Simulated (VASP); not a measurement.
# BP (zincblende type) (F-43m) in VASP: notebook, part 3 of 3

VASP 6.6.1.

## (6) Single point, r2SCAN (9.34 Å³/atom)

This run uses another cell than the first one, of 9.34 Å³/atom.

Input file POSCAR:

```
BP
1.0
    0.0000000000      2.1056003454      2.1056003454
    2.1056003454      0.0000000000      2.1056003454
    2.1056003454      2.1056003454      0.0000000000
B P
1 1
Direct
    0.0000000000      0.0000000000      0.0000000000
    0.2500000000      0.2500000000      0.2500000000
```

Input file INCAR.step1:

```
SYSTEM = BP
  PREC = Accurate
  ENCUT = 550
  ISMEAR = -1
  SIGMA = 0.08
  LREAL = .False.
  LASPH = .True.
  NELM = 120
  NBANDS = 11
  GGA = PE
  ALGO = Normal
  EDIFF = 1E-5
  LWAVE = .True.
  LCHARG = .False.
  GGA_COMPAT = .False.
```

Input file INCAR.step2:

```
SYSTEM = BP
  PREC = Accurate
  ENCUT = 550
  EDIFF = 1E-6
  ISMEAR = -1
  SIGMA = 0.08
  LREAL = .False.
  LASPH = .True.
  NELM = 120
  ALGO = Normal
  ISIF = 2
  LWAVE = .False.
  LCHARG = .True.
  METAGGA = R2SCAN
  LMIXTAU = .True.
  LELF = .True.
  LVHAR = .True.
  NBANDS = 11
  ISTART = 1
  GGA_COMPAT = .False.
```

Input file KPOINTS:

```
regular mesh
0
Gamma
  16 16 16
  0 0 0
```

Potentials or basis: VASP PAW PBE potentials, release 64 (B, P).

On the command line:

```console
cat potpaw_PBE.64/B/POTCAR potpaw_PBE.64/P/POTCAR > POTCAR
cp INCAR.step1 INCAR
mpirun -np 1 vasp_std > vasp.out
cp INCAR.step2 INCAR
mpirun -np 1 vasp_std > vasp.out
```

OUTCAR:

```text
SYSTEM = BP
   PREC = Accurate
   ENCUT = 550
   EDIFF = 1E-6
   ISMEAR = -1
   LREAL = .False.
   LASPH = .True.
   NELM = 120
   ISIF = 2
   METAGGA = R2SCAN
   ISTART = 1

 ion  position               nearest neighbor table
   1  0.000  0.000  0.000-   2 1.82   2 1.82   2 1.82   2 1.82
   2  0.250  0.250  0.250-   1 1.82   1 1.82   1 1.82   1 1.82

  LATTYP: Found a face centered cubic cell.
 ALAT       =     4.2112006908

  Lattice vectors:

 A1 = (   0.0000000000,   2.1056003454,   2.1056003454)
 A2 = (   2.1056003454,   0.0000000000,   2.1056003454)
 A3 = (   2.1056003454,   2.1056003454,   0.0000000000)

Analysis of symmetry for initial positions (statically):
=====================================================================
 Subroutine PRICEL returns:
 Original cell was already a primitive cell.

 Routine SETGRP: Setting up the symmetry group for a
 face centered cubic supercell.

 Subroutine GETGRP returns: Found 24 space group operations
 (whereof 24 operations were pure point group operations)
 out of a pool of 48 trial point group operations.

[... 171 lines left out ...]
      2      10.2520      1.99707
      3      10.2520      1.99707
      4      10.2520      1.99707
      5      14.3795      0.00000
      6      14.3795      0.00000
      7      14.3795      0.00000
      8      22.0163      0.00000
      9      23.6176      0.00000
     10      23.6176      0.00000
     11      24.7060      0.00000
[... 309 lines left out ...]
 k-point    24 :      -0.0625    0.0625    0.0000
  band No.  band energies     occupation
      1      -7.9689      2.00000
      2       8.9602      2.00000
      3       9.2678      2.00000
      4      10.1598      1.99907
      5      14.5944      0.00000
      6      14.9583      0.00000
      7      15.4015      0.00000
      8      21.9961      0.00000
      9      22.2994      0.00000
     10      23.5476      0.00000
     11      25.4904      0.00000

 [... further k-points ...]

------------------------ aborting loop because EDIFF is reached ----------------------------------------

  FORCE on cell =-STRESS in cart. coord.  units (eV):
  Direction    XX          YY          ZZ          XY          YZ          ZX
  --------------------------------------------------------------------------------------
  -------------------------------------------------------------------------------------
  Total        6.5451594      6.5451594      6.5451594      0.0000000      0.0000000      0.0000000
  in kB      561.6593357    561.6593357    561.6593357      0.0000000      0.0000000      0.0000000
  external PRESSURE =     561.6593357 kB  Pullay stress =       0.0000000 kB

 VOLUME and BASIS-vectors are now :
 -----------------------------------------------------------------------------
  energy-cutoff  :      550.00
  volume of cell :       18.67
      direct lattice vectors                 reciprocal lattice vectors
     0.000000000  2.105600345  2.105600345    -0.237461967  0.237461967  0.237461967
     2.105600345  0.000000000  2.105600345     0.237461967 -0.237461967  0.237461967
     2.105600345  2.105600345  0.000000000     0.237461967  0.237461967 -0.237461967

 POSITION                                       TOTAL-FORCE (eV/Angst)
 -----------------------------------------------------------------------------------
      0.00000      0.00000      0.00000        -0.000000     -0.000000     -0.000000
      1.05280      1.05280      1.05280         0.000000      0.000000      0.000000
 -----------------------------------------------------------------------------------
    total drift:                               -0.000000     -0.000000     -0.000000

  FREE ENERGIE OF THE ION-ELECTRON SYSTEM (eV)
  ---------------------------------------------------
  free  energy   TOTEN  =       -16.6300448969 eV

  energy  without entropy=      -16.6300351673  energy(sigma->0) =      -16.63004003
```

OSZICAR.step1:

```text
N       E                     dE             d eps       ncg     rms          rms(c)
DAV:   1     0.112394611249E+02    0.11239E+02   -0.43343E+03  3190   0.703E+02
DAV:   2    -0.129300781532E+02   -0.24170E+02   -0.23068E+02  4176   0.123E+02
DAV:   3    -0.134911488038E+02   -0.56107E+00   -0.55956E+00  3979   0.159E+01
DAV:   4    -0.134928152018E+02   -0.16664E-02   -0.16663E-02  3673   0.102E+00
DAV:   5    -0.134928210702E+02   -0.58683E-05   -0.58677E-05  3934   0.598E-02    0.992E+00
DAV:   6    -0.124013316169E+02    0.10915E+01   -0.20405E+00  3673   0.706E+00    0.532E+00
DAV:   7    -0.122218822277E+02    0.17945E+00   -0.52452E-01  4017   0.373E+00    0.163E+00
DAV:   8    -0.122125186239E+02    0.93636E-02   -0.33963E-02  3807   0.117E+00    0.255E-01
DAV:   9    -0.122128254250E+02   -0.30680E-03   -0.64475E-04  3645   0.189E-01    0.173E-01
DAV:  10    -0.122129768206E+02   -0.15140E-03   -0.18447E-04  3677   0.885E-02    0.321E-02
DAV:  11    -0.122129851448E+02   -0.83242E-05   -0.87339E-06  3787   0.205E-02
   1 F= -.12212985E+02 E0= -.12212969E+02  d E =-.327906E-04
```

Wall time 97 s (1 thread of Intel Xeon (Emerald Rapids), shared host); peak memory 0.16 GiB.

What came out:

| Item | Value |
| --- | --- |
| Free energy | -16.6300 eV |
| Pressure | 56.2 GPa |
| Band gap on the k mesh | 1.05 eV (least direct gap 4.13 eV) |

Levels at points of the mesh, in eV from the valence-band top:
```csv
k point,band 2,band 3,band 4,band 5,band 6,band 7
"(0.00, 0.00, 0.00)",0.00,0.00,0.00,4.13,4.13,4.13
"(0.50, 0.00, 0.00)",-11.27,-2.11,-2.11,5.18,5.18,5.66
"(0.50, 0.50, 0.00)",-10.37,-5.19,-5.19,1.05,1.76,15.38
```

Caveat: the cell stands under pressure; the PAW data sets were made with another functional, which shifts forces and pressure a little.

## (7) Overview

```csv
cell,gap on the mesh (eV),pressure (GPa)
"a = 3.074 Å, angles 60.0°, 2 atoms",1.24,26.8
"a = 2.875 Å, angles 60.0°, 2 atoms",0.81,100.3
"a = 3.142 Å, angles 60.0°, 2 atoms",1.35,11.2
"a = 2.978 Å, angles 60.0°, 2 atoms",1.05,56.2
```

Alike in all rows: task single point; level r2SCAN; potentials or basis VASP PAW PBE potentials, release 64 (B, P); no spin polarisation; k mesh 16 × 16 × 16; cutoff (eV) 550; smearing fermi-dirac 0.08 eV.

Caveats: the cell stands under pressure; the PAW data sets were made with another functional, which shifts forces and pressure a little.

Absolute energies hang on the potentials; compare differences alone.
